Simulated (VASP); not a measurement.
# Fe (P6/mmm) in VASP: further runs

Runs on Fe. Level: RPBE. Tasks: single point.

Everything below comes from runs of VASP 6.6.1. Logs are shortened: lines on timing, memory, paths and dates and some standing lists are left out, and cuts for length are marked.

**1. The cell of the first run**

The structure is hexagonal, space group P6/mmm (No. 191). Conventional cell: a = 3.724 Å, b = 3.724 Å, c = 2.341 Å, α = 90.00°, β = 90.00°, γ = 120.00°. Within 3.1 Å of Fe (site symmetry 6/mmm) lie 14 Fe at 2.34 to 2.45 Å. Fe (site symmetry -6m2) has 11 Fe at 2.15 to 2.45 Å within 2.8 Å.

**2. Single point, RPBE (volume scaled by 0.88)**

The input, INCAR:

```
SYSTEM = Fe
PREC = Accurate ; ENCUT = 520
EDIFF = 1E-6 ; ISMEAR = -1
SIGMA = 0.1 ; LREAL = .FALSE.
LASPH = .TRUE. ; NELM = 100
ALGO = Normal ; ISIF = 2
LWAVE = .FALSE. ; LCHARG = .FALSE.
GGA = RP ; NBANDS = 19
```

The input, KPOINTS:

```
Automatic mesh
0
G
  11 11 14
  0 0 0
```

The input, POSCAR:

```
Fe
1.0
    3.7243900097      0.0000000000      0.0000000000
   -1.8621950049      3.2254163620      0.0000000000
    0.0000000000      0.0000000000      2.3410398433
Fe
3
Direct
    0.0000000000      0.0000000000      0.0000000000
    0.3333333333      0.6666666667      0.5000000000
    0.6666666667      0.3333333333      0.5000000000
```

Potentials or basis: VASP PAW PBE potentials, release 64 (Fe).

On the command line:

```console
> cat potpaw_PBE.64/Fe/POTCAR > POTCAR
> mpirun -np 1 vasp_std > vasp.out
```

OUTCAR:

```text
SYSTEM = Fe
   PREC = Accurate
   ENCUT = 520
   EDIFF = 1E-6
   ISMEAR = -1
   LREAL = .FALSE.
   LASPH = .TRUE.
   NELM = 100
   ISIF = 2
   GGA = RP

 ion  position               nearest neighbor table
   1  0.000  0.000  0.000-   2 2.45   3 2.45   2 2.45   3 2.45   3 2.45   3 2.45   2 2.45   2 2.45
                             3 2.45   3 2.45   2 2.45   2 2.45
   2  0.333  0.667  0.500-   3 2.15   3 2.15   3 2.15   1 2.45   1 2.45   1 2.45   1 2.45   1 2.45
                             1 2.45
   3  0.667  0.333  0.500-   2 2.15   2 2.15   2 2.15   1 2.45   1 2.45   1 2.45   1 2.45   1 2.45
                             1 2.45

  LATTYP: Found a hexagonal cell.
 ALAT       =     3.7243900097
 C/A-ratio  =     0.6285700040

  Lattice vectors:

 A1 = (   3.7243900097,   0.0000000000,   0.0000000000)
 A2 = (  -1.8621950049,   3.2254163620,   0.0000000000)
 A3 = (   0.0000000000,   0.0000000000,   2.3410398433)

Analysis of symmetry for initial positions (statically):
=====================================================================
 Subroutine PRICEL returns:
 Original cell was already a primitive cell.

 Routine SETGRP: Setting up the symmetry group for a
 hexagonal supercell.

 Subroutine GETGRP returns: Found 24 space group operations
 (whereof 24 operations were pure point group operations)
 out of a pool of 24 trial point group operations.

The static configuration has the point symmetry D_6h.

Analysis of symmetry for dynamics (positions and initial velocities):
=====================================================================
 Subroutine PRICEL returns:
 Original cell was already a primitive cell.

 Routine SETGRP: Setting up the symmetry group for a
 hexagonal supercell.

 Subroutine GETGRP returns: Found 24 space group operations
 (whereof 24 operations were pure point group operations)
 out of a pool of 24 trial point group operations.

The dynamic configuration has the point symmetry D_6h.

 Subroutine INISYM returns: Found 24 space group operations
 (whereof 24 operations are pure point group operations),
 and found     1 'primitive' translations

----------------------------------------------------------------------------------------

                                     Primitive cell

  volume of cell :      28.1222

  direct lattice vectors                    reciprocal lattice vectors
     3.724390010  0.000000000  0.000000000     0.268500344  0.155018746  0.000000000
    -1.862195005  3.225416362  0.000000000     0.000000000  0.310037492  0.000000000
     0.000000000  0.000000000  2.341039843     0.000000000  0.000000000  0.427160607

  length of vectors
     3.724390010  3.724390010  2.341039843     0.310037492  0.310037492  0.427160607

  position of ions in fractional coordinates (direct lattice)
     0.000000000  0.000000000  0.000000000
     0.333333333  0.666666667  0.500000000
     0.666666667  0.333333333  0.500000000

  ion indices of the primitive-cell ions
   primitive index   ion index
                 1           1
                 2           2
                 3           3

----------------------------------------------------------------------------------------

 KPOINTS: Automatic mesh

Automatic generation of k-mesh.
 Grid dimensions read from file:
 generate k-points for:   11   11   14

 Generating k-lattice:

  Cartesian coordinates                     Fractional coordinates (reciprocal lattice)
     0.024409122  0.014092613  0.000000000     0.090909091  0.000000000  0.000000000
     0.000000000  0.028185227  0.000000000     0.000000000  0.090909091  0.000000000
     0.000000000  0.000000000  0.030511472     0.000000000  0.000000000  0.071428571

  Length of vectors
     0.028185227  0.028185227  0.030511472

  Shift w.r.t. Gamma in fractional coordinates (k-lattice)
     0.000000000  0.000000000  0.000000000

 Subroutine IBZKPT returns following result:
 ===========================================

 Found    128 irreducible k-points:

 Following reciprocal coordinates:
            Coordinates               Weight
  0.000000  0.000000  0.000000      1.000000
  0.090909  0.000000  0.000000      6.000000
  0.181818  0.000000  0.000000      6.000000
  0.272727  0.000000  0.000000      6.000000
  0.363636  0.000000  0.000000      6.000000
  0.454545  0.000000  0.000000      6.000000
[... 16 lines left out ...]
  0.090909  0.090909  0.071429     12.000000
  0.181818  0.090909  0.071429     24.000000
 [... further k-points ...]
   k-points           NKPTS =    128   k-points in BZ     NKDIM =    128   number of bands    NBANDS=     19
   number of dos      NEDOS =    301   number of ions     NIONS =      3
   total plane-waves  NPLWV =  14112
   dimension x,y,z NGX =    28 NGY =   28 NGZ =   18
   dimension x,y,z NGXF=    56 NGYF=   56 NGZF=   36
   ions per type =               3
   NGX,Y,Z   is equivalent  to a cutoff of  12.50, 12.50, 12.78 a.u.
   NGXF,Y,Z  is equivalent  to a cutoff of  25.00, 25.00, 25.56 a.u.
 SYSTEM =  Fe
   PREC   = accura    normal or accurate (medium, high low for compatibility)
   ISTART =      0    job   : 0-new  1-cont  2-samecut
   ICHARG =      2    charge: 1-file 2-atom 10-const
   ISPIN  =      1    spin polarized calculation?
   LNONCOLLINEAR =      F non collinear calculations
   LSORBIT =      F    spin-orbit coupling
   LASPH  =      T    aspherical Exc in radial PAW
   ENCUT  =  520.0 eV  38.22 Ry    6.18 a.u.   6.92  6.92  4.35*2*pi/ulx,y,z
   NELM   =    100;   NELMIN=  2; NELMDL= -5     # of ELM steps
   EDIFF  = 0.1E-05   stopping-criterion for ELM
   LREAL  =      F    real-space projection
   EDIFFG = 0.1E-04   stopping-criterion for IOM
   NSW    =      0    number of steps for IOM
   IBRION =     -1    ionic relax: 0-MD 1-quasi-New 2-CG
   NFREE  =      0    steps in history (QN), initial steepest desc. (CG)
   ISIF   =      2    stress and relaxation
   ISYM   =      2    0-nonsym 1-usesym 2-fastsym
   POTIM  = 0.5000    time-step for ionic-motion
   TEBEG  =    0.0;   TEEND  =   0.0 temperature during run
   PSTRESS=    0.0 pullay stress
   NELECT =      24.0000    total number of electrons
   NUPDOWN=      -1.0000    fix difference up-down
   EMIN   =  10.00;   EMAX   =-10.00  energy-range for DOS
   EFERMI =   0.00;   METHOD = LEGACY
   ISMEAR =    -1;   SIGMA  =   0.10  broadening in eV -4-tet -1-fermi 0-gaus
   EFERMI_NEDOS =   21; number of points for ismear=-14 and -15
   IALGO  =     38    algorithm
   IMIX   =      4    mixing-type and parameters
     AMIX     =   0.40;   BMIX     =  1.00
     AMIX_MAG =   1.60;   BMIX_MAG =  1.00
  volume/ion in A,a.u.               =       9.37        63.26
  Fermi-wavevector in a.u.,A,eV,Ry     =   1.552847  2.934455 32.808188  2.411334
  Thomas-Fermi vector in A             =   2.657163
   LORBIT       =      0    0 simple, 1 ext, 2 COOP (PROOUT), +10 PAW based schemes
   GGA     = RP    functional components
   LHFCALC =     F    Hartree Fock is set to
   AEXX    =    0.0000 exact exchange contribution
   IVDW    =     0    specifies the selected vdW correction
   LEPSILON=     F    determine dielectric tensor
   LRPA    =     F    only Hartree local field effects (RPA)
 non-spin polarized calculation
  energy-cutoff  :      520.00
  volume of cell :       28.12
 maximum number of plane-waves:       774
 NGX is ok and might be reduce to    28
   NGX = 13   NGY = 13   NGZ =  9

 number of electron      24.0000000 magnetization

 Free energy of the ion-electron system (eV)
  ---------------------------------------------------
  ext. energy  EPLUGINS =         0.00000000
  ---------------------------------------------------
  free energy    TOTEN  =       -21.91697340 eV

  energy without entropy =      -21.76288013  energy(sigma->0) =      -21.83992676

 E-fermi :   8.1747     XC(G=0): -14.1960

 val. band max:        8.1719271627   @ k =   0.1818   0.0909   0.0714
 cond. band min:       8.1754318734   @ k =   0.1818   0.0000   0.1429
 fundamental gap:      0.0035047107
 Fermi energy:         8.1747143878

 k-point     1 :       0.0000    0.0000    0.0000
  band No.  band energies     occupation
      1      -1.3619      2.00000
      2       3.1012      2.00000
      3       4.9357      2.00000
      4       4.9357      2.00000
      5       4.9618      2.00000
      6       4.9618      2.00000
[... 11 lines left out ...]
     18      16.8071      0.00000
     19      16.8364      0.00000

 k-point     2 :       0.0909    0.0000    0.0000
  band No.  band energies     occupation
      1      -1.2254      2.00000
      2       3.1367      2.00000
      3       4.4709      2.00000
      4       4.6608      2.00000
      5       5.0590      2.00000
      6       5.3854      2.00000
[... 11 lines left out ...]
     18      15.2322      0.00000
     19      17.9285      0.00000

 k-point     3 :       0.1818    0.0000    0.0000
  band No.  band energies     occupation
      1      -0.8248      2.00000
      2       3.1842      2.00000
      3       3.9769      2.00000
      4       4.5162      2.00000
      5       4.7672      2.00000
      6       5.6883      2.00000
[... 11 lines left out ...]
     18      13.7224      0.00000
     19      18.1399      0.00000

 k-point     4 :       0.2727    0.0000    0.0000
  band No.  band energies     occupation
      1      -0.1890      2.00000
      2       3.0110      2.00000
      3       3.7406      2.00000
      4       4.3956      2.00000
      5       4.4985      2.00000
      6       5.5806      2.00000
[... 11 lines left out ...]
     18      12.2986      0.00000
     19      18.1363      0.00000

 k-point     5 :       0.3636    0.0000    0.0000
  band No.  band energies     occupation
      1       0.6292      2.00000
      2       2.6873      2.00000
      3       3.3512      2.00000
      4       4.3769      2.00000
      5       4.5745      2.00000
      6       5.3482      2.00000
[... 11 lines left out ...]
     18      10.9704      0.00000
     19      18.1218      0.00000
[... 334 lines left out ...]
      2       2.7839      2.00000
      3       3.4395      2.00000
      4       4.3916      2.00000
      5       4.5540      2.00000
      6       5.4207      2.00000
[... 11 lines left out ...]
     18      11.3136      0.00000
     19      18.1243      0.00000

 k-point    22 :       0.4545    0.0000    0.0714
  band No.  band energies     occupation
      1       1.6541      2.00000
      2       2.4878      2.00000
      3       2.8006      2.00000
      4       4.6543      2.00000
      5       4.7151      2.00000
      6       5.0895      2.00000
[... 11 lines left out ...]
     18      10.3130      0.00000
     19      18.1150      0.00000

 k-point    23 :       0.0909    0.0909    0.0714
  band No.  band energies     occupation
      1      -0.8028      2.00000
      2       3.2985      2.00000
      3       4.1953      2.00000
      4       4.2249      2.00000
      5       5.1845      2.00000
      6       5.2889      2.00000
[... 11 lines left out ...]
     18      14.0311      0.00000
     19      18.9073      0.00000

 k-point    24 :       0.1818    0.0909    0.0714
  band No.  band energies     occupation
      1      -0.2917      2.00000
      2       3.2364      2.00000
      3       3.8327      2.00000
      4       4.1164      2.00000
      5       4.9870      2.00000
      6       5.5919      2.00000
[... 11 lines left out ...]
     18      12.7793      0.00000
     19      18.8033      0.00000

 [... further k-points ...]
[... 5 lines left out ...]
  --------------------------------------------------------------------------------------
  -------------------------------------------------------------------------------------
  Total        7.7144040      7.7144040      6.9783711     -0.0000000     -0.0000000      0.0000000
  in kB      439.5043902    439.5043902    397.5711851     -0.0000000     -0.0000000      0.0000000
  external PRESSURE =     425.5266551 kB  Pullay stress =       0.0000000 kB

 VOLUME and BASIS-vectors are now :
 -----------------------------------------------------------------------------
  energy-cutoff  :      520.00
  volume of cell :       28.12
      direct lattice vectors                 reciprocal lattice vectors
     3.724390010  0.000000000  0.000000000     0.268500344  0.155018746  0.000000000
    -1.862195005  3.225416362  0.000000000     0.000000000  0.310037492  0.000000000
     0.000000000  0.000000000  2.341039843     0.000000000  0.000000000  0.427160607

 POSITION                                       TOTAL-FORCE (eV/Angst)
 -----------------------------------------------------------------------------------
      0.00000      0.00000      0.00000        -0.000000      0.000000      0.000000
     -0.00000      2.15028      1.17052         0.000000     -0.000000     -0.000000
      1.86220      1.07514      1.17052        -0.000000      0.000000      0.000000
 -----------------------------------------------------------------------------------
    total drift:                               -0.000000      0.000000     -0.000000

  FREE ENERGIE OF THE ION-ELECTRON SYSTEM (eV)
  ---------------------------------------------------
  free  energy   TOTEN  =       -21.9169733961 eV

  energy  without entropy=      -21.7628801321  energy(sigma->0) =      -21.83992676
```

It took 83 s on 1 thread of AMD EPYC 7R43 (Zen 3), shared host; peak memory 0.14 GiB.

Results:

```yaml
Free_energy: -21.9170 eV
Pressure: 42.6 GPa
Band_gap_on_the_k_mesh: zero (band 12 reaches 8.99 eV, above the bottom of band 13 at 7.26 eV)
```

Levels at points of the mesh, in eV from the Fermi level:
| k point | band 9 | band 10 | band 11 | band 12 | band 13 | band 14 | band 15 | band 16 |
| --- | --- | --- | --- | --- | --- | --- | --- | --- |
| (0.00, 0.00, 0.00) | -1.54 | -1.54 | -1.00 | -1.00 | -0.91 | -0.91 | 1.11 | 1.11 |
| (0.00, 0.00, 0.50) | -1.52 | -1.52 | 0.48 | 0.48 | 0.89 | 0.89 | 1.62 | 2.52 |

Caveat: the PAW data sets were made with another functional, which shifts forces and pressure a little; the run has no spin polarisation. Spin polarisation is off, so any magnetic state and its effect on volume and gap are missing.

**3. Single point, RPBE (volume scaled by 0.92)**

The input, INCAR:

```
ALGO = Normal ; EDIFF = 1E-6
ENCUT = 520 ; GGA = RP
ISIF = 2 ; ISMEAR = -1
LASPH = True ; LCHARG = False
LREAL = False ; LWAVE = False
NBANDS = 19 ; NELM = 100
PREC = Accurate ; SIGMA = 0.1
```

The input, KPOINTS:

```
k-points
0
Gamma
  11 11 14
```

The input, POSCAR:

```
Fe
1.0
    3.7799861168      0.0000000000      0.0000000000
   -1.8899930584      3.2735640031      0.0000000000
    0.0000000000      0.0000000000      2.3759858885
Fe
3
Direct
    0.0000000000      0.0000000000      0.0000000000
    0.3333333333      0.6666666667      0.5000000000
    0.6666666667      0.3333333333      0.5000000000
```

Potentials or basis: VASP PAW PBE potentials, release 64 (Fe).

On the command line:

```console
> cat potpaw_PBE.64/Fe/POTCAR > POTCAR
> mpirun -np 1 vasp_std > vasp.out
```

OUTCAR:

```text
EDIFF = 1E-6
   ENCUT = 520
   GGA = RP
   ISIF = 2
   ISMEAR = -1
   LASPH = True
   LREAL = False
   NELM = 100
   PREC = Accurate

 ion  position               nearest neighbor table
   1  0.000  0.000  0.000-   2 2.48   3 2.48   2 2.48   3 2.48   2 2.48   2 2.48   3 2.48   3 2.48
                             3 2.48   3 2.48   2 2.48   2 2.48
   2  0.333  0.667  0.500-   3 2.18   3 2.18   3 2.18   1 2.48   1 2.48   1 2.48   1 2.48   1 2.48
                             1 2.48
   3  0.667  0.333  0.500-   2 2.18   2 2.18   2 2.18   1 2.48   1 2.48   1 2.48   1 2.48   1 2.48
                             1 2.48

  LATTYP: Found a hexagonal cell.
 ALAT       =     3.7799861168
 C/A-ratio  =     0.6285700040

  Lattice vectors:

 A1 = (   3.7799861168,   0.0000000000,   0.0000000000)
 A2 = (  -1.8899930584,   3.2735640031,   0.0000000000)
 A3 = (   0.0000000000,   0.0000000000,   2.3759858885)

Analysis of symmetry for initial positions (statically):
=====================================================================
 Subroutine PRICEL returns:
[... 166 lines left out ...]
  ext. energy  EPLUGINS =         0.00000000
  ---------------------------------------------------
  free energy    TOTEN  =       -22.18236208 eV

  energy without entropy =      -22.01799510  energy(sigma->0) =      -22.10017859

 E-fermi :   7.6258     XC(G=0): -13.9282

 val. band max:        7.6099805600   @ k =   0.1818   0.0909   0.5000
 cond. band min:       7.6259749205   @ k =   0.1818   0.0909   0.0714
 fundamental gap:      0.0159943604
 Fermi energy:         7.6258058921

 k-point     1 :       0.0000    0.0000    0.0000
  band No.  band energies     occupation
      1      -1.6390      2.00000
      2       2.8637      2.00000
      3       4.5621      2.00000
      4       4.5621      2.00000
      5       4.5934      2.00000
      6       4.5934      2.00000
[... 505 lines left out ...]
      6       5.1856      2.00000
[... 11 lines left out ...]
     18      12.0146      0.00000
     19      17.7969      0.00000

 [... further k-points ...]
[... 5 lines left out ...]
  --------------------------------------------------------------------------------------
  -------------------------------------------------------------------------------------
  Total        4.7089548      4.7089548      4.2280663     -0.0000000      0.0000000      0.0000000
  in kB      256.6139148    256.6139148    230.4079589     -0.0000000      0.0000000      0.0000000
  external PRESSURE =     247.8785962 kB  Pullay stress =       0.0000000 kB

 VOLUME and BASIS-vectors are now :
 -----------------------------------------------------------------------------
  energy-cutoff  :      520.00
  volume of cell :       29.40
      direct lattice vectors                 reciprocal lattice vectors
     3.779986117  0.000000000  0.000000000     0.264551236  0.152738727  0.000000000
    -1.889993058  3.273564003  0.000000000     0.000000000  0.305477455  0.000000000
     0.000000000  0.000000000  2.375985888     0.000000000  0.000000000  0.420877921

 POSITION                                       TOTAL-FORCE (eV/Angst)
 -----------------------------------------------------------------------------------
      0.00000      0.00000      0.00000        -0.000000      0.000000      0.000000
     -0.00000      2.18238      1.18799        -0.000000      0.000000      0.000000
      1.88999      1.09119      1.18799         0.000000     -0.000000     -0.000000
 -----------------------------------------------------------------------------------
    total drift:                                0.000000      0.000000     -0.000000

  FREE ENERGIE OF THE ION-ELECTRON SYSTEM (eV)
  ---------------------------------------------------
  free  energy   TOTEN  =       -22.1823620790 eV

  energy  without entropy=      -22.0179951025  energy(sigma->0) =      -22.10017859
```

stdout:

```text
POSCAR found type information on POSCAR Fe
 POSCAR found :  1 types and       3 ions
 scaLAPACK will be used
 -----------------------------------------------------------------------------
|                                                                             |
|                                                                             |
|     You enforced a specific xc type in the INCAR file but a different       |
|     I HOPE YOU KNOW WHAT YOU ARE DOING!                                     |
|                                                                             |
 -----------------------------------------------------------------------------

 LDA part: xc-table for (Slater+PW92), standard interpolation
 POSCAR, INCAR and KPOINTS ok, starting setup
 FFT: planning ... GRIDC
 FFT: planning ... GRID_SOFT
 FFT: planning ... GRID
 WAVECAR not read
 entering main loop
```

It took 1.7 min on 1 thread of AMD EPYC 7R43 (Zen 3), shared host; peak memory 0.14 GiB.

Results:

```
Free energy            : -22.1824 eV
Pressure               : 24.8 GPa
Band gap on the k mesh : zero (band 12 reaches 8.40 eV, above the bottom of band 13 at 6.78 eV)
```

Stress tensor (GPa, compression positive):
```
25.66  0.00  0.00
 0.00 25.66  0.00
 0.00  0.00 23.04
```

Levels at points of the mesh, in eV from the Fermi level:
```
           k point  band 10  band 11  band 12  band 13  band 14  band 15
(0.00, 0.00, 0.00)    -1.44    -0.94    -0.94    -0.85    -0.85     1.04
(0.00, 0.00, 0.50)    -1.42     0.45     0.45     0.83     0.83     1.51
```

Caveat: the PAW data sets were made with another functional, which shifts forces and pressure a little; the run has no spin polarisation. Spin polarisation is off, so any magnetic state and its effect on volume and gap are missing.
